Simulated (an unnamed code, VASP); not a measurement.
## Two plane-wave programs on Au

```
Au
1.0
     2.75500    0.00000    0.00000
    -1.37750    2.38590    0.00000
     0.00000    0.00000    4.88000
Au
2
Cartesian
  0.0000 1.5906 3.6600
  1.3775 0.7953 1.2200
```

Change from the starting cell: strain -0.050 along x and y, +0.000 along z, atoms carried along.

Alike in both runs: task single point; functional PBEsol; k mesh 18 × 18 × 10; occupations gaussian, width 0.15 eV; no spin polarisation.

|  | VASP | unnamed code |
| --- | --- | --- |
| version | VASP 6.6.1 | unnamed code |
| potentials or method | VASP PAW PBE potentials, release 64 (Au) | scalar-relativistic, plane waves, PAW |
| plane-wave cutoff (eV) | 520 | 420 |
| valence electrons in the cell | 22 | 38 |

VASP gave:

```
gap on the k mesh at the Fermi level (eV)                     : none
pressure (GPa)                                                : 13.1
traceless stress, the component that is largest in VASP (GPa) : -5.54
```

Task: What did the unnamed code give for the same quantities?

Result: gap on the k mesh at the Fermi level (eV): none; pressure (GPa): 13.4; traceless stress, the component that is largest in VASP (GPa): -5.55.

VASP's potentials were made for PBE, not for PBEsol. A gap of «none» marks a metal or a gap that the smearing closes. VASP's potentials hold 22 valence electrons a cell and the unnamed code's 38, so a difference there can come from the potentials and not from the codes.

Neither program's run includes spin-orbit coupling.

Cost of the runs:

|  | VASP | unnamed code |
| --- | --- | --- |
| wall time | not given | 6.4 s |
| run on | 1 core | 1 thread |
| processor | AMD EPYC 7R13 (Zen 3) | Arm Neoverse V1 |
| launch command | `mpirun -np 1 vasp_std > vasp.out` | `dft run input.yaml --threads 1 --pin off --max-ram 2560MiB --backend cpu --events-out ev --progress --plain --runs-dir out` |

Each time is that of a single run on a host shared with other jobs, which can slow it. A run may also have computed things that aren't shown. The unnamed code was a development build. These times show the scale of the cost.
